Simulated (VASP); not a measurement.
# GeSe in VASP: single point with PBE+D3(BJ)

Aim: the single point of GeSe with PBE+D3(BJ).

Everything below comes from runs of VASP 6.6.1. Logs are shortened: lines on timing, memory, paths and dates and some standing lists are left out, and cuts for length are marked.

## 1. The cell of the first run

The cell holds a slab with vacuum, 8 atoms: a = 3.836 Å, b = 4.395 Å, c = 26.211 Å, α = 90.00°, β = 90.00°, γ = 90.00°.

## 2. Single point, PBE+D3(BJ)

INCAR

```
  PREC = Accurate
  ENCUT = 410
  EDIFF = 1E-6
  ISMEAR = 0
  SIGMA = 0.05
  LREAL = F
  LASPH = T
  NELM = 120
  ALGO = Normal
  ISIF = 2
  LWAVE = F
  LCHARG = F
  LDIPOL = T
  IDIPOL = 3
  DIPOL = 0.5 0.5 0.500
  GGA = PE
  IVDW = 12
  NBANDS = 50
  GGA_COMPAT = F
  NELMDL = -8
```

KPOINTS

```
regular mesh
0
Gamma
  7 6 1
```

POSCAR

```
GeSe
1.0
    3.8355000000      0.0000000000      0.0000000000
    0.0000000000      4.3954000000      0.0000000000
    0.0000000000      0.0000000000     26.2111975174
Ge Se
4 4
Direct
    0.7500000000      0.6004846460      0.3447604518
    0.2500000000      0.1041523867      0.4455222785
    0.7500000000      0.8958746633      0.5544771233
    0.2500000000      0.3994917510      0.6552388122
    0.2500000000      0.9999255938      0.3485313051
    0.7500000000      0.5018919014      0.4403628595
    0.2500000000      0.4981210967      0.5596371629
    0.7500000000      0.0000579611      0.6514700066
```

Potentials or basis: VASP PAW PBE potentials, release 64 (Ge_d, Se).

Started as:

```bash
$ cat potpaw_PBE.64/Ge_d/POTCAR potpaw_PBE.64/Se/POTCAR > POTCAR
$ mpirun -np 1 vasp_std > vasp.out
```

OUTCAR:

```text
PREC = Accurate
   ENCUT = 410
   EDIFF = 1E-6
   ISMEAR = 0
   LREAL = F
   LASPH = T
   NELM = 120
   ISIF = 2
   GGA = PE
   IVDW = 12
   NELMDL = -8
 IVDW          = 12

 ion  position               nearest neighbor table
   1  0.750  0.600  0.345-   6 2.54   5 2.60   5 2.60
   2  0.250  0.104  0.446-   5 2.58   6 2.60   6 2.60
   3  0.750  0.896  0.554-   8 2.58   7 2.60   7 2.60
   4  0.250  0.399  0.655-   7 2.54   8 2.60   8 2.60
   5  0.250  1.000  0.349-   2 2.58   1 2.60   1 2.60
   6  0.750  0.502  0.440-   1 2.54   2 2.60   2 2.60
   7  0.250  0.498  0.560-   4 2.54   3 2.60   3 2.60
   8  0.750  0.000  0.651-   3 2.58   4 2.60   4 2.60

  LATTYP: Found a simple orthorhombic cell.
 ALAT       =     3.8355000000
 B/A-ratio  =     1.1459783601
 C/A-ratio  =     6.8338410944

  Lattice vectors:

 A1 = (   3.8355000000,   0.0000000000,   0.0000000000)
 A2 = (   0.0000000000,   4.3954000000,   0.0000000000)
 A3 = (   0.0000000000,   0.0000000000,  26.2111975174)

Analysis of symmetry for initial positions (statically):
=====================================================================
 Subroutine PRICEL returns:
 Original cell was already a primitive cell.

 Routine SETGRP: Setting up the symmetry group for a
 simple orthorhombic supercell.

 Subroutine GETGRP returns: Found  2 space group operations
 (whereof  1 operations were pure point group operations)
 out of a pool of  8 trial point group operations.

The static configuration has the point symmetry C_1 .
 The point group associated with its full space group is C_1h.

Analysis of symmetry for dynamics (positions and initial velocities):
=====================================================================
 Subroutine PRICEL returns:
 Original cell was already a primitive cell.

 Routine SETGRP: Setting up the symmetry group for a
 simple orthorhombic supercell.

 Subroutine GETGRP returns: Found  2 space group operations
 (whereof  1 operations were pure point group operations)
 out of a pool of  8 trial point group operations.

The dynamic configuration has the point symmetry C_1 .
 The point group associated with its full space group is C_1h.

 Subroutine INISYM returns: Found  2 space group operations
 (whereof  1 operations are pure point group operations),
 and found     1 'primitive' translations

----------------------------------------------------------------------------------------

                                     Primitive cell

  volume of cell :     441.8830

  direct lattice vectors                    reciprocal lattice vectors
     3.835500000  0.000000000  0.000000000     0.260722200  0.000000000  0.000000000
     0.000000000  4.395400000  0.000000000     0.000000000  0.227510579  0.000000000
     0.000000000  0.000000000 26.211197517     0.000000000  0.000000000  0.038151633

  length of vectors
     3.835500000  4.395400000 26.211197517     0.260722200  0.227510579  0.038151633

  position of ions in fractional coordinates (direct lattice)
     0.750000000  0.600484646  0.344760452
     0.250000000  0.104152387  0.445522279
     0.750000000  0.895874663  0.554477123
     0.250000000  0.399491751  0.655238812
     0.250000000  0.999925594  0.348531305
     0.750000000  0.501891901  0.440362859
     0.250000000  0.498121097  0.559637163
     0.750000000  0.000057961  0.651470007

  ion indices of the primitive-cell ions
   primitive index   ion index
                 1           1
                 2           2
                 3           3
                 4           4
                 5           5
                 6           6
                 7           7
                 8           8

----------------------------------------------------------------------------------------

 KPOINTS: regular mesh

Automatic generation of k-mesh.
 Grid dimensions read from file:
 generate k-points for:    7    6    1

 Generating k-lattice:

  Cartesian coordinates                     Fractional coordinates (reciprocal lattice)
     0.037246029  0.000000000  0.000000000     0.142857143  0.000000000  0.000000000
     0.000000000  0.037918430  0.000000000     0.000000000  0.166666667  0.000000000
     0.000000000  0.000000000  0.038151633     0.000000000  0.000000000  1.000000000

  Length of vectors
     0.037246029  0.037918430  0.038151633

  Shift w.r.t. Gamma in fractional coordinates (k-lattice)
     0.000000000  0.000000000  0.000000000

 Subroutine IBZKPT returns following result:
 ===========================================

 Found     16 irreducible k-points:

 Following reciprocal coordinates:
            Coordinates               Weight
  0.000000  0.000000  0.000000      1.000000
  0.142857  0.000000  0.000000      2.000000
  0.285714  0.000000  0.000000      2.000000
  0.428571  0.000000  0.000000      2.000000
  0.000000  0.166667  0.000000      2.000000
  0.142857  0.166667  0.000000      4.000000
[... 8 lines left out ...]
  0.285714  0.500000  0.000000      2.000000
  0.428571  0.500000  0.000000      2.000000
   k-points           NKPTS =     16   k-points in BZ     NKDIM =     16   number of bands    NBANDS=     50
   number of dos      NEDOS =    301   number of ions     NIONS =      8
   total plane-waves  NPLWV = 151200
   dimension x,y,z NGX =    28 NGY =   30 NGZ =  180
   dimension x,y,z NGXF=    56 NGYF=   60 NGZF=  360
   ions per type =               4   4
   NGX,Y,Z   is equivalent  to a cutoff of  12.14, 11.35, 11.42 a.u.
   NGXF,Y,Z  is equivalent  to a cutoff of  24.27, 22.69, 22.83 a.u.
 SYSTEM =  unknown system
   PREC   = accura    normal or accurate (medium, high low for compatibility)
   ISTART =      0    job   : 0-new  1-cont  2-samecut
   ICHARG =      2    charge: 1-file 2-atom 10-const
   ISPIN  =      1    spin polarized calculation?
   LNONCOLLINEAR =      F non collinear calculations
   LSORBIT =      F    spin-orbit coupling
   LASPH  =      T    aspherical Exc in radial PAW
   ENCUT  =  410.0 eV  30.13 Ry    5.49 a.u.   6.33  7.26 43.27*2*pi/ulx,y,z
   NELM   =    120;   NELMIN=  2; NELMDL= -8     # of ELM steps
   EDIFF  = 0.1E-05   stopping-criterion for ELM
   LREAL  =      F    real-space projection
   EDIFFG = 0.1E-04   stopping-criterion for IOM
   NSW    =      0    number of steps for IOM
   IBRION =     -1    ionic relax: 0-MD 1-quasi-New 2-CG
   NFREE  =      0    steps in history (QN), initial steepest desc. (CG)
   ISIF   =      2    stress and relaxation
   ISYM   =      2    0-nonsym 1-usesym 2-fastsym
   POTIM  = 0.5000    time-step for ionic-motion
   TEBEG  =    0.0;   TEEND  =   0.0 temperature during run
   PSTRESS=    0.0 pullay stress
   NELECT =      80.0000    total number of electrons
   NUPDOWN=      -1.0000    fix difference up-down
   EMIN   =  10.00;   EMAX   =-10.00  energy-range for DOS
   EFERMI =   0.00;   METHOD = LEGACY
   ISMEAR =     0;   SIGMA  =   0.05  broadening in eV -4-tet -1-fermi 0-gaus
   EFERMI_NEDOS =   21; number of points for ismear=-14 and -15
   IALGO  =     38    algorithm
   IMIX   =      4    mixing-type and parameters
     AMIX     =   0.40;   BMIX     =  1.00
     AMIX_MAG =   1.60;   BMIX_MAG =  1.00
  volume/ion in A,a.u.               =      55.24       372.75
  Fermi-wavevector in a.u.,A,eV,Ry     =   0.926124  1.750120 11.669791  0.857705
  Thomas-Fermi vector in A             =   2.052052
   LORBIT       =      0    0 simple, 1 ext, 2 COOP (PROOUT), +10 PAW based schemes
   GGA     = PE    functional components
   LHFCALC =     F    Hartree Fock is set to
   AEXX    =    0.0000 exact exchange contribution
   IVDW    =    12    specifies the selected vdW correction
   LEPSILON=     F    determine dielectric tensor
   LRPA    =     F    only Hartree local field effects (RPA)
 non-spin polarized calculation
 Gauss-broadening in eV      SIGMA  =   0.05
  energy-cutoff  :      410.00
  volume of cell :      441.88
 maximum number of plane-waves:      8397
 NGX is ok and might be reduce to    28
   NGX = 13   NGY = 15   NGZ = 87

 dipolmoment           0.000000      0.000000     -0.000025 electrons x Angstroem

 number of electron      80.0000006 magnetization

 dipolmoment           0.000000      0.000000      0.000005 electrons x Angstroem

 Free energy of the ion-electron system (eV)
  ---------------------------------------------------
  ext. energy  EPLUGINS =         0.00000000
  ---------------------------------------------------
  free energy    TOTEN  =       -33.71129124 eV

  energy without entropy =      -33.71129124  energy(sigma->0) =      -33.71129124

 E-fermi :  -0.7004     XC(G=0):  -4.5951

 val. band max:       -0.9128800469   @ k =   0.0000   0.3333   0.0000
 cond. band min:       0.1873476938   @ k =   0.0000   0.0000   0.0000
 fundamental gap:      1.1002277407
 Fermi energy:        -0.7004251468

 k-point     1 :       0.0000    0.0000    0.0000
  band No.  band energies     occupation
      1     -25.4487      2.00000
      2     -25.4472      2.00000
      3     -25.4471      2.00000
      4     -25.4463      2.00000
      5     -25.4182      2.00000
      6     -25.4173      2.00000
[... 42 lines left out ...]
     49       3.4487      0.00000
     50       3.5756      0.00000

 k-point     2 :       0.1429    0.0000    0.0000
  band No.  band energies     occupation
      1     -25.4483      2.00000
      2     -25.4480      2.00000
      3     -25.4465      2.00000
      4     -25.4454      2.00000
      5     -25.4181      2.00000
      6     -25.4173      2.00000
[... 42 lines left out ...]
     49       3.6396      0.00000
     50       3.7118      0.00000

 k-point     3 :       0.2857    0.0000    0.0000
  band No.  band energies     occupation
      1     -25.4501      2.00000
      2     -25.4496      2.00000
      3     -25.4436      2.00000
      4     -25.4426      2.00000
      5     -25.4180      2.00000
      6     -25.4174      2.00000
[... 678 lines left out ...]
     49       4.3893      0.00000
     50       4.4227      0.00000

 k-point    16 :       0.4286    0.5000    0.0000
  band No.  band energies     occupation
      1     -25.4534      2.00000
      2     -25.4530      2.00000
      3     -25.4407      2.00000
      4     -25.4403      2.00000
      5     -25.4167      2.00000
      6     -25.4166      2.00000
[... 42 lines left out ...]
     49       4.6537      0.00000
     50       4.8889      0.00000

------------------------ aborting loop because EDIFF is reached ----------------------------------------

 vacuum level on the upper side and lower side of the slab       (xc-potential included)        -0.116        -0.116

 Edisp (eV)   -2.36326

 E8    (eV) :    -1.0473

  FORCE on cell =-STRESS in cart. coord.  units (eV):
  Direction    XX          YY          ZZ          XY          YZ          ZX
  --------------------------------------------------------------------------------------
  -------------------------------------------------------------------------------------
  Total       1.52523     0.40300    -0.19782     0.00000     0.01464     0.00000
  in kB       5.53017     1.46118    -0.71726     0.00000     0.05306     0.00000
  external pressure =        2.09 kB  Pullay stress =        0.00 kB

 VOLUME and BASIS-vectors are now :
 -----------------------------------------------------------------------------
  energy-cutoff  :      410.00
  volume of cell :      441.88
      direct lattice vectors                 reciprocal lattice vectors
     3.835500000  0.000000000  0.000000000     0.260722200  0.000000000  0.000000000
     0.000000000  4.395400000  0.000000000     0.000000000  0.227510579  0.000000000
     0.000000000  0.000000000 26.211197517     0.000000000  0.000000000  0.038151633

 POSITION                                       TOTAL-FORCE (eV/Angst)
 -----------------------------------------------------------------------------------
      2.87663      2.63937      9.03658         0.000000     -0.026137     -0.008706
      0.95888      0.45779     11.67767         0.000000     -0.007538     -0.001043
      2.87663      3.93773     14.53351         0.000000      0.007127      0.001344
      0.95888      1.75593     17.17459         0.000000      0.026463      0.008872
      0.95888      4.39507      9.13542         0.000000      0.019855      0.001220
      2.87663      2.20602     11.54244         0.000000      0.021538      0.002402
      0.95888      2.18944     14.66876         0.000000     -0.021460     -0.002578
      2.87663      0.00025     17.07581         0.000000     -0.019848     -0.001510
 -----------------------------------------------------------------------------------
    total drift:                                0.000000     -0.000001     -0.000014

  FREE ENERGIE OF THE ION-ELECTRON SYSTEM (eV)
  ---------------------------------------------------
  free  energy   TOTEN  =       -36.0745499296 eV

  energy  without entropy=      -36.0745499295  energy(sigma->0) =      -36.07454993

 vacuum level on the upper side and lower side of the slab         3.609         3.609
```

It took 8.9 min on 1 thread of Oxide Virtual Turin-like, shared host; peak memory 0.47 GiB.

What came out:

| Property | Result |
| --- | --- |
| Free energy | -36.0745 eV |
| Largest force | 0.028 eV/Å |
| Band gap on the k mesh | 1.10 eV (least direct gap 1.32 eV) |
| Dispersion energy per atom | -0.295 eV |

Forces in eV/Å, atoms in the order of the input:
```
Ge   0.000 -0.026 -0.009
Ge   0.000 -0.008 -0.001
Ge   0.000  0.007  0.001
Ge   0.000  0.026  0.009
Se   0.000  0.020  0.001
Se   0.000  0.022  0.002
Se   0.000 -0.021 -0.003
Se   0.000 -0.020 -0.002
```
